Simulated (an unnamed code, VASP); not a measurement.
**TiAl: VASP beside the unnamed code**

INCAR

```
SYSTEM = TiAl
ALGO = Fast
EDIFF = 1E-6
ENCUT = 520
GGA = PE
ISIF = 2
ISMEAR = 0
LASPH = .TRUE.
LCHARG = .FALSE.
LREAL = .FALSE.
LWAVE = .FALSE.
NBANDS = 14
NELM = 60
PREC = Accurate
SIGMA = 0.15
```

Contents of KPOINTS:

```
k-points
0
G
  18 18 10
  0 0 0
```

POSCAR

```
TiAl
1.0
    2.8811117122      0.0000000000      0.0000000000
   -1.4405558561      2.4951159339      0.0000000000
    0.0000000000      0.0000000000      4.6485829680
Ti Al
1 1
Direct
    0.0000000000      0.0000000000      0.0225539627
    0.3333333333      0.6666666667      0.4599878068
```

Input for the unnamed code:

```yaml
crystal:
  lattice:
    - [2.8811117122, 0.0, 0.0]
    - [-1.4405558561, 2.4951159339, 0.0]
    - [0.0, 0.0, 4.648582968]
  atoms:
    - { symbol: Ti, position: [0.0, 0.0, 0.0225539627] }
    - { symbol: Al, position: [0.3333333333, 0.6666666667, 0.4599878068] }
basis:
  ecutwfc: 520.0
kpoints:
  mp_grid: { grid: [18, 18, 10] }
hamiltonian:
  xc: pbe
scf:
  occupations: { method: gaussian, width: 0.15 }
output:
  forces: true
  stress: true
  eigenvalues: true
```

Change from the starting cell: mode 6 frozen in at -0.186 Å, equal normal strain along x, y and z +0.0000.

Alike in both runs: task single point; functional PBE; k mesh 18 × 18 × 10; occupations gaussian, width 0.15 eV; no spin polarisation.

```csv
,VASP,unnamed code
version,VASP 6.6.1,unnamed code
potentials or method,"VASP PAW PBE potentials, release 64 (Ti_sv, Al)","scalar-relativistic, plane waves, PAW"
plane-wave cutoff (eV),520,520
valence electrons in the cell,15,15
```

VASP gave:

* gap on the k mesh at the Fermi level (eV): none
* pressure (GPa): 3.9
* traceless stress, the component that is largest in VASP (GPa): 2.67
* rms of the force components (eV/Å): 1.278

Q: Estimate the unnamed code's values.

A: gap on the k mesh at the Fermi level (eV): none; pressure (GPa): 4.1; traceless stress, the component that is largest in VASP (GPa): 2.62; rms of the force components (eV/Å): 1.277.

Atom by atom the forces differ by 0.001 eV/Å (rms over components). A gap of «none» marks a metal or a gap that the smearing closes. With one functional, cell and mesh, what is left measures potentials, basis and numerics.

Cost of the runs:

- unnamed code: 15 s of wall time on 1 thread of an Arm Neoverse V1, started by `dft run input.yaml --threads 1 --pin off --max-ram 2048MiB --backend cpu --events-out ev --progress --plain --runs-dir out`.

Each time is that of a single run on a host shared with other jobs, which can slow it. A run may also have computed things that aren't shown. The unnamed code was a development build.
